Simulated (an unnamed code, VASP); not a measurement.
This is a calculation of FeO for VASP 6.6.1.

INCAR

```
PREC = Accurate
ENCUT = 700
EDIFF = 1E-6
ISMEAR = -1
SIGMA = 0.05
LREAL = False
LASPH = True
NELM = 200
ALGO = Normal
ISIF = 2
LWAVE = False
LCHARG = True
ISPIN = 2
MAGMOM = 3 0
LORBIT = 11
NUPDOWN = 3.0
LMAXMIX = 4
GGA = PE
LELF = True
LVHAR = True
NBANDS = 22
GGA_COMPAT = False
```

The input KPOINTS:

```
regular mesh
0
Gamma
  10 10 10
```

File POSCAR:

```
FeO
1.0
   -1.6021034130      1.6021034130      2.0833922500
    1.6021034130     -1.6021034130      2.0833922500
    1.6021034130      1.6021034130     -2.0833922500
Fe O
1 1
Direct
    0.0000000000      0.0000000000      0.0000000000
    0.5000000000      0.5000000000      0.0000000000
```

Potentials or basis: VASP PAW PBE potentials, release 64 (Fe_sv, O).

Launch:

```console
$ cat potpaw_PBE.64/Fe_sv/POTCAR potpaw_PBE.64/O/POTCAR > POTCAR
$ mpirun -np 1 vasp_std > vasp.out
```

Translate it to the unnamed code. Potentials there: unnamed-code PAW.

As run (the cutoff follows the program's own potentials):

input.yaml

```yaml
crystal:
  lattice:
    - [-1.602103413, 1.602103413, 2.08339225]
    - [1.602103413, -1.602103413, 2.08339225]
    - [1.602103413, 1.602103413, -2.08339225]
  atoms:
    - { symbol: Fe, position: [0.0, 0.0, 0.0], spin: 3.0 }
    - { symbol: O, position: [0.5, 0.5, 0.0] }
hamiltonian:
  xc: pbe
  pseudopotentials: { kind: paw }
magnetization:
  spin_polarized: true
  initial_magnetization: 3.0
  spin_locking: { lock_magnetization: hard }
kpoints:
  mp_grid: { grid: [10, 10, 10] }
scf:
  occupations: { method: fermi_dirac, width: 0.05 }
  lower_state_search: "off"
output:
  forces: true
  stress: true
  eigenvalues: true
```

Potentials or basis: unnamed-code PAW.

Launch:

```bash
$ dft run input.yaml --threads 2 --pin off --max-ram 5632MiB --backend cpu --events-out ev --progress --plain --runs-dir out
```

Both were run:

|  | VASP | unnamed code | unnamed code less VASP |
| --- | --- | --- | --- |
| pressure (GPa) | -18.6 | -17.6 | +0.99 |
| traceless stress, the component that is largest in VASP (GPa) | -0.91 | -0.85 | +0.059 |
| net moment per atom (μB) | 1.50 | 1.50 | 0.000 |
| size of the moment on the site where the two differ most (μB) | 2.75 | 2.69 | -0.061 |

Site moments also hang on the region over which each program counts them. With one functional, cell and mesh, what is left measures potentials, basis and numerics.

Run times:

- unnamed code: 3.5 s of wall time on 2 threads of an Arm Neoverse V1, started by `dft run input.yaml --threads 2 --pin off --max-ram 5632MiB --backend cpu --events-out ev --progress --plain --runs-dir out`.

Each time is that of a single run on a host shared with other jobs, which can slow it. A time includes anything else that the run computed. The unnamed code was a development build.
